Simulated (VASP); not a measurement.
# ZrC (Fm-3m) in VASP: notebook

The runs below take ZrC through single point, with revPBE.

All numbers are computed with VASP 6.6.1; they aren't measurements. Logs are shortened: lines on timing, memory, paths and dates and some standing lists are left out, and cuts for length are marked.

## (1) The cell of the first run

It takes space group Fm-3m (No. 225, cubic). The conventional cell has a = 4.700 Å, b = 4.700 Å, c = 4.700 Å, α = 90.00°, β = 90.00°, γ = 90.00°. Zr (site symmetry m-3m) has 6 C at 2.35 Å within 3.1 Å. Within 3.1 Å of C (site symmetry m-3m) lie 6 Zr at 2.35 Å.

## (2) Single point, revPBE

INCAR

```
SYSTEM = ZrC
PREC     = Accurate       ! precision mode
ENCUT    = 600            ! plane-wave cutoff, eV
EDIFF    = 1E-6           ! SCF threshold, eV
ISMEAR   = 0              ! smearing method
SIGMA    = 0.05           ! smearing width, eV
LREAL    = .FALSE.        ! projectors in reciprocal space
LASPH    = .TRUE.         ! aspherical terms in the spheres
NELM     = 120            ! most SCF steps
ALGO     = Normal         ! electronic algorithm
ISIF     = 2              ! what is computed and relaxed
LWAVE    = .FALSE.        ! write WAVECAR
LCHARG   = .FALSE.        ! write CHGCAR
GGA      = RE             ! functional
NBANDS   = 15             ! bands
GGA_COMPAT= .FALSE.
```

KPOINTS

```
Automatic mesh
0
G
  8 8 8
  0 0 0
```

POSCAR

```
ZrC
1.0
    0.0000000000      2.3502127467      2.3502127467
    2.3502127467      0.0000000000      2.3502127467
    2.3502127467      2.3502127467      0.0000000000
Zr C
1 1
Direct
    0.5000000000      0.5000000000      0.5000000000
    0.0000000000      0.0000000000      0.0000000000
```

Potentials or basis: VASP PAW PBE potentials, release 64 (Zr_sv, C).

The run is started by

```bash
cat potpaw_PBE.64/Zr_sv/POTCAR potpaw_PBE.64/C/POTCAR > POTCAR
mpirun -np 1 vasp_std > vasp.out
```

OUTCAR:

```text
SYSTEM = ZrC
   PREC = Accurate
   ENCUT = 600
   EDIFF = 1E-6
   ISMEAR = 0
   LREAL = .FALSE.
   LASPH = .TRUE.
   NELM = 120
   ISIF = 2
   GGA = RE

 ion  position               nearest neighbor table
   1  0.500  0.500  0.500-   2 2.35   2 2.35   2 2.35   2 2.35   2 2.35   2 2.35
   2  0.000  0.000  0.000-   1 2.35   1 2.35   1 2.35   1 2.35   1 2.35   1 2.35

  LATTYP: Found a face centered cubic cell.
 ALAT       =     4.7004254934

  Lattice vectors:

 A1 = (   0.0000000000,   2.3502127467,   2.3502127467)
 A2 = (   2.3502127467,   0.0000000000,   2.3502127467)
 A3 = (   2.3502127467,   2.3502127467,   0.0000000000)

Analysis of symmetry for initial positions (statically):
=====================================================================
 Subroutine PRICEL returns:
 Original cell was already a primitive cell.

 Routine SETGRP: Setting up the symmetry group for a
 face centered cubic supercell.

 Subroutine GETGRP returns: Found 48 space group operations
 (whereof 48 operations were pure point group operations)
 out of a pool of 48 trial point group operations.

The static configuration has the point symmetry O_h .

Analysis of symmetry for dynamics (positions and initial velocities):
=====================================================================
 Subroutine PRICEL returns:
 Original cell was already a primitive cell.

 Routine SETGRP: Setting up the symmetry group for a
 face centered cubic supercell.

 Subroutine GETGRP returns: Found 48 space group operations
 (whereof 48 operations were pure point group operations)
 out of a pool of 48 trial point group operations.

The dynamic configuration has the point symmetry O_h .

 Subroutine INISYM returns: Found 48 space group operations
 (whereof 48 operations are pure point group operations),
 and found     1 'primitive' translations

----------------------------------------------------------------------------------------

                                     Primitive cell

  volume of cell :      25.9628

  direct lattice vectors                    reciprocal lattice vectors
     0.000000000  2.350212747  2.350212747    -0.212746697  0.212746697  0.212746697
     2.350212747  0.000000000  2.350212747     0.212746697 -0.212746697  0.212746697
     2.350212747  2.350212747  0.000000000     0.212746697  0.212746697 -0.212746697

  length of vectors
     3.323702741  3.323702741  3.323702741     0.368488089  0.368488089  0.368488089

  position of ions in fractional coordinates (direct lattice)
     0.500000000  0.500000000  0.500000000
     0.000000000  0.000000000  0.000000000

  ion indices of the primitive-cell ions
   primitive index   ion index
                 1           1
                 2           2

----------------------------------------------------------------------------------------
[... 87 lines left out ...]
   IALGO  =     38    algorithm
   IMIX   =      4    mixing-type and parameters
     AMIX     =   0.40;   BMIX     =  1.00
     AMIX_MAG =   1.60;   BMIX_MAG =  1.00
  volume/ion in A,a.u.               =      12.98        87.60
  Fermi-wavevector in a.u.,A,eV,Ry     =   1.393149  2.632670 26.407070  1.940865
  Thomas-Fermi vector in A             =   2.516823
   LORBIT       =      0    0 simple, 1 ext, 2 COOP (PROOUT), +10 PAW based schemes
   GGA     = RE    functional components
   LHFCALC =     F    Hartree Fock is set to
   AEXX    =    0.0000 exact exchange contribution
   IVDW    =     0    specifies the selected vdW correction
   LEPSILON=     F    determine dielectric tensor
   LRPA    =     F    only Hartree local field effects (RPA)
 non-spin polarized calculation
 Gauss-broadening in eV      SIGMA  =   0.05
  energy-cutoff  :      600.00
  volume of cell :       25.96
 maximum number of plane-waves:       893
   NGX = 13   NGY = 13   NGZ = 13

 number of electron      16.0000000 magnetization

 Free energy of the ion-electron system (eV)
  ---------------------------------------------------
  ext. energy  EPLUGINS =         0.00000000
  ---------------------------------------------------
  free energy    TOTEN  =       -18.71185229 eV

  energy without entropy =      -18.71117693  energy(sigma->0) =      -18.71151461

 E-fermi :   9.6310     XC(G=0): -12.0803

 val. band max:        9.6308355258   @ k =   0.1250   0.1250   0.0000
 cond. band min:       9.7417848259   @ k =   0.5000   0.5000   0.0000
 fundamental gap:      0.1109493001
 Fermi energy:         9.6309979541

 k-point     1 :       0.0000    0.0000    0.0000
  band No.  band energies     occupation
      1     -38.4497      2.00000
      2     -16.1591      2.00000
      3     -16.1591      2.00000
      4     -16.1591      2.00000
      5      -1.6617      2.00000
      6      10.6210      0.00000
      7      10.6210      0.00000
      8      10.6210      0.00000
      9      10.7875      0.00000
     10      10.7875      0.00000
     11      10.7875      0.00000
     12      12.4886      0.00000
     13      12.4886      0.00000
     14      16.9865      0.00000
[... 401 lines left out ...]
      2     -16.8785      2.00000
      3     -16.4571      2.00000
      4     -16.3115      2.00000
      5       0.7288      2.00000
      6       5.4278      2.00000
      7       7.1601      2.00000
      8       7.2800      2.00000
      9      13.0681      0.00000
     10      13.4996      0.00000
     11      14.9541      0.00000
     12      17.6969      0.00000
     13      18.4600      0.00000
     14      19.9450      0.00000
     15      23.3791      0.00000

 [... further k-points ...]

------------------------ aborting loop because EDIFF is reached ----------------------------------------

  FORCE on cell =-STRESS in cart. coord.  units (eV):
  Direction    XX          YY          ZZ          XY          YZ          ZX
  --------------------------------------------------------------------------------------
  -------------------------------------------------------------------------------------
  Total        0.6042740      0.6042740      0.6042740      0.0000000      0.0000000      0.0000000
  in kB       37.2900518     37.2900518     37.2900518      0.0000000      0.0000000      0.0000000
  external PRESSURE =      37.2900518 kB  Pullay stress =       0.0000000 kB

 VOLUME and BASIS-vectors are now :
 -----------------------------------------------------------------------------
  energy-cutoff  :      600.00
  volume of cell :       25.96
      direct lattice vectors                 reciprocal lattice vectors
     0.000000000  2.350212747  2.350212747    -0.212746697  0.212746697  0.212746697
     2.350212747  0.000000000  2.350212747     0.212746697 -0.212746697  0.212746697
     2.350212747  2.350212747  0.000000000     0.212746697  0.212746697 -0.212746697

 POSITION                                       TOTAL-FORCE (eV/Angst)
 -----------------------------------------------------------------------------------
      2.35021      2.35021      2.35021        -0.000000     -0.000000      0.000000
      0.00000      0.00000      0.00000         0.000000      0.000000     -0.000000
 -----------------------------------------------------------------------------------
    total drift:                                0.000000      0.000000      0.000000

  FREE ENERGIE OF THE ION-ELECTRON SYSTEM (eV)
  ---------------------------------------------------
  free  energy   TOTEN  =       -18.7118522890 eV

  energy  without entropy=      -18.7111769325  energy(sigma->0) =      -18.71151461
```

stdout:

```text
POSCAR found type information on POSCAR ZrC
 POSCAR found :  2 types and       2 ions
 scaLAPACK will be used
 -----------------------------------------------------------------------------
|                                                                             |
|                                                                             |
|     You enforced a specific xc type in the INCAR file but a different       |
|     I HOPE YOU KNOW WHAT YOU ARE DOING!                                     |
|                                                                             |
 -----------------------------------------------------------------------------

 LDA part: xc-table for (Slater+PW92), standard interpolation
 POSCAR, INCAR and KPOINTS ok, starting setup
 FFT: planning ... GRIDC
 FFT: planning ... GRID_SOFT
 FFT: planning ... GRID
 WAVECAR not read
 entering main loop
```

It took 20 s on 1 thread of Intel Xeon 8481C, shared host; peak memory 0.16 GiB.

What came out:

```yaml
Free_energy: -18.7119 eV
Pressure: 3.7 GPa
Band_gap_on_the_k_mesh: zero (bands 8 and 9 overlap by 1.31 eV)
```

Caveat: the cell stands under pressure; the PAW data sets were made with another functional, which shifts forces and pressure a little.

## (3) Single point, revPBE (13.29 Å³/atom)

This run uses another cell than the first one, of 13.29 Å³/atom.

INCAR

```
PREC     = Accurate       # precision mode
ENCUT    = 600            # plane-wave cutoff, eV
EDIFF    = 1E-6           # SCF threshold, eV
ISMEAR   = 0              # smearing method
SIGMA    = 0.05           # smearing width, eV
LREAL    = F              # projectors in reciprocal space
LASPH    = T              # aspherical terms in the spheres
NELM     = 120            # most SCF steps
ALGO     = Normal         # electronic algorithm
ISIF     = 2              # what is computed and relaxed
LWAVE    = F              # write WAVECAR
LCHARG   = F              # write CHGCAR
GGA      = RE             # functional
NBANDS   = 15             # bands
GGA_COMPAT= F
```

KPOINTS

```
Automatic mesh
0
Gamma
  8 8 8
```

POSCAR

```
ZrC
1.0
    0.0000000000      2.3689139484      2.3689139484
    2.3689139484      0.0000000000      2.3689139484
    2.3689139484      2.3689139484      0.0000000000
Zr C
1 1
Direct
    0.5000000000      0.5000000000      0.5000000000
    0.0000000000      0.0000000000      0.0000000000
```

Potentials or basis: VASP PAW PBE potentials, release 64 (Zr_sv, C).

The run is started by

```bash
cat potpaw_PBE.64/Zr_sv/POTCAR potpaw_PBE.64/C/POTCAR > POTCAR
mpirun -np 1 vasp_std > vasp.out
```

Wall time 19 s (1 thread of Intel Xeon (Emerald Rapids), shared host); peak memory 0.16 GiB.

Results (log left out):

| Item | Value |
| --- | --- |
| Free energy | -18.7166 eV |
| Pressure | -1.5 GPa |
| Band gap on the k mesh | zero (bands 8 and 9 overlap by 1.30 eV) |

Levels at points of the mesh, in eV from the Fermi level:
```csv
k point,band 6,band 7,band 8,band 9,band 10,band 11
"(0.00, 0.00, 0.00)",0.98,0.98,0.98,1.14,1.14,1.14
"(0.50, 0.00, 0.00)",-5.16,-2.81,-2.81,4.42,4.42,5.24
"(0.50, 0.50, 0.00)",-2.06,-1.63,0.08,0.08,4.36,5.54
```

Caveat: the PAW data sets were made with another functional, which shifts forces and pressure a little.

The gap in the log of VASP goes by the Fermi energy; the results here count the filled bands.